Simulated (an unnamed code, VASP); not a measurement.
# KCd2P2 in VASP and in the unnamed code

```xyz
5
Lattice="4.5260 0.0000 0.0000 -2.2630 3.9196 0.0000 0.0000 0.0000 7.8619" Properties=species:S:1:pos:R:3 pbc="T T T"
K     0.0000    0.0000    0.0000
Cd    0.0000    2.6131    5.0183
Cd    2.2630    1.3065    2.8436
P     0.0000    2.6131    2.1101
P     2.2630    1.3065    5.7518
```

Change from the starting cell: species swapped into the EuAl2Ge2 type (P-3m1, No. 164).

Alike in both runs: task relaxation of cell and atoms; functional PBE; k mesh 6 × 6 × 2; occupations gaussian, width 0.1 eV; no spin polarisation.

|  | VASP | unnamed code |
| --- | --- | --- |
| version | VASP 6.6.1 | unnamed code |
| potentials or method | VASP PAW PBE potentials, release 64 (K_sv, Cd, P) | scalar-relativistic, plane waves, PAW |
| plane-wave cutoff (eV) | 500 | 420 |
| valence electrons in the cell | 43 | 59 |

|  | VASP | unnamed code | unnamed code less VASP |
| --- | --- | --- | --- |
| gap on the k mesh at the Fermi level, each at its own relaxed structure (eV) | none | none | - |
| relaxed volume (Å³/atom) | 26.41 | 26.30 | -0.104 |
| relaxed length of the cell vector where the two differ most in proportion (Å) | 4.358 | 4.348 | -0.0107 |

A gap of «none» marks a metal or a gap that the smearing closes. VASP's potentials hold 43 valence electrons a cell and the unnamed code's 59, so a difference there can come from the potentials and not from the codes.

The k mesh is coarse, so the values compare programs but aren't converged.

Run times:

- unnamed code: 14 s of wall time on 1 thread of an Intel Xeon 6975P-C (Granite Rapids), started by `dft run input.yaml --threads 1 --pin off --max-ram 2560MiB --backend cpu --events-out ev --progress --plain --runs-dir out`.

Each run was timed once on a shared host, so it is rough. The unnamed code's time covers its whole relaxation, of 6 steps. The unnamed code was a development build. These times show the scale of the cost.
